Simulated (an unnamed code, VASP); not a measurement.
**Na in VASP and in the unnamed code**

```
CELL_PARAMETERS angstrom
0.00000 -3.82032 0.00000
-3.82032 0.00000 0.00000
0.00000 0.00000 -5.35479
ATOMIC_POSITIONS crystal
Na 0.50000 0.50000 0.50000
Na 0.00000 0.00000 0.00000
```

Change from the starting cell: mode 4 frozen in at +0.000 Å, equal normal strain along x, y and z +0.0250.

Alike in both runs: task single point; functional PBEsol; k mesh 12 × 12 × 10; occupations gaussian, width 0.15 eV; no spin polarisation.

|  | VASP | unnamed code |
| --- | --- | --- |
| version | VASP 6.6.1 | unnamed code |
| potentials or method | VASP PAW PBE potentials, release 64 (Na_pv) | scalar-relativistic, plane waves, PAW |
| plane-wave cutoff (eV) | 520 | 520 |
| valence electrons in the cell | 14 | 18 |

```tsv
	VASP	unnamed code	unnamed code less VASP
gap on the k mesh at the Fermi level (eV)	none	none	-
pressure (GPa)	-0.5	-0.5	0.00
```

VASP's potentials were made for PBE, not for PBEsol. A gap of «none» marks a metal or a gap that the smearing closes. The functional is the same, so the differences come from potentials, cutoffs and numerics. VASP's potentials hold 14 valence electrons a cell and the unnamed code's 18, so a difference there can come from the potentials and not from the codes.

Time and hardware:

- unnamed code: 8.7 s of wall time on 1 thread of an Arm Neoverse V1, started by `dft run input.yaml --threads 1 --pin off --max-ram 2048MiB --backend cpu --events-out ev --progress --plain --runs-dir out`.

Each time is that of a single run on a shared host, so it is rough. A run may also have computed things that aren't shown. The unnamed code was a development build. These times show the scale of the cost.
